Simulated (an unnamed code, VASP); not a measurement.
**Two plane-wave programs on AlIn3Sb2N2**

File INCAR:

```
PREC     = Accurate       # precision mode
ENCUT    = 600            # plane-wave cutoff, eV
EDIFF    = 1E-6           # SCF threshold, eV
ISMEAR   = 0              # smearing method
SIGMA    = 0.1            # smearing width, eV
LREAL    = F              # projectors in reciprocal space
LASPH    = T              # aspherical terms in the spheres
NELM     = 60             # most SCF steps
ALGO     = Normal         # electronic algorithm
ISIF     = 3              # what is computed and relaxed
LWAVE    = F              # write WAVECAR
LCHARG   = F              # write CHGCAR
GGA      = PE             # functional
IBRION   = 2              # ionic algorithm
NSW      = 90             # ionic steps
EDIFFG   = -0.04          # ionic threshold
```

The input KPOINTS:

```
Automatic mesh
0
Gamma
  6 6 1
```

File POSCAR:

```
AlIn3Sb2N2
1.0
    3.3350701306      0.0000000000      0.0000000000
   -1.6675350653      2.8882554565      0.0000000000
    0.0000000000      0.0000000000     16.7397992013
Al In Sb N
1 3 2 2
Direct
    0.0000000000      0.0000000000      0.5823931783
    0.6666666667      0.3333333333      0.3864989981
    0.6666666667      0.3333333333      0.0710171670
    0.0000000000      0.0000000000      0.9071532706
    0.0000000000      0.0000000000      0.2176295489
    0.6666666667      0.3333333333      0.7670184028
    0.3333333333      0.6666666667      0.5750237848
    0.3333333333      0.6666666667      0.9932656895
```

Input for the unnamed code:

```yaml
crystal:
  lattice:
    - [3.3350701306, 0.0, 0.0]
    - [-1.6675350653, 2.8882554565, 0.0]
    - [0.0, 0.0, 16.7397992013]
  atoms:
    - { symbol: Al, position: [0.0, 0.0, 0.5823931783] }
    - { symbol: In, position: [0.6666666667, 0.3333333333, 0.3864989981] }
    - { symbol: In, position: [0.6666666667, 0.3333333333, 0.071017167] }
    - { symbol: In, position: [0.0, 0.0, 0.9071532706] }
    - { symbol: Sb, position: [0.0, 0.0, 0.2176295489] }
    - { symbol: Sb, position: [0.6666666667, 0.3333333333, 0.7670184028] }
    - { symbol: "N", position: [0.3333333333, 0.6666666667, 0.5750237848] }
    - { symbol: "N", position: [0.3333333333, 0.6666666667, 0.9932656895] }
basis:
  ecutwfc: 420
kpoints:
  mp_grid: { grid: [6, 6, 1] }
hamiltonian:
  xc: pbe
scf:
  occupations: { method: gaussian, width: 0.1 }
  lower_state_search: "off"
output:
  forces: true
  stress: true
  eigenvalues: true
relax:
  adjacent_minimum: "off"
  f_tol: 0.04
  max_steps: 70
  cell: { stress_tol: 0.4 }
```

Change from the starting cell: species swapped into the TiAl2Cr3C2 type (P3m1, No. 156).

Alike in both runs: task relaxation of cell and atoms; functional PBE; k mesh 6 × 6 × 1; occupations gaussian, width 0.1 eV; no spin polarisation.

|  | VASP | unnamed code |
| --- | --- | --- |
| version | VASP 6.6.1 | unnamed code |
| potentials or method | VASP PAW PBE potentials, release 64 (Al, In_d, Sb, N) | scalar-relativistic, plane waves, PAW |
| plane-wave cutoff (eV) | 600 | 420 |
| valence electrons in the cell | 62 | 82 |

```csv
,VASP,unnamed code,unnamed code less VASP
"gap on the k mesh at the Fermi level, each at its own relaxed structure (eV)",none,none,-
relaxed volume (Å³/atom),20.75,20.76,+0.006
relaxed length of the cell vector where the two differ most in proportion (Å),3.315,3.316,+0.0006
```

A gap of «none» marks a metal or a gap that the smearing closes. VASP's potentials hold 62 valence electrons a cell and the unnamed code's 82, so a difference there can come from the potentials and not from the codes.

The k mesh is coarse, so the values compare programs but aren't converged. Neither program's run includes spin-orbit coupling.

Run times:

- unnamed code: 29 s of wall time on 1 thread of an Intel Xeon 6975P-C (Granite Rapids), started by `dft run input.yaml --threads 1 --pin off --max-ram 2560MiB --backend cpu --events-out ev --progress --plain --runs-dir out`.

Each run was timed once on a host shared with other jobs, which can slow it. The unnamed code's time covers its whole relaxation, of 8 steps. The unnamed code was a development build.
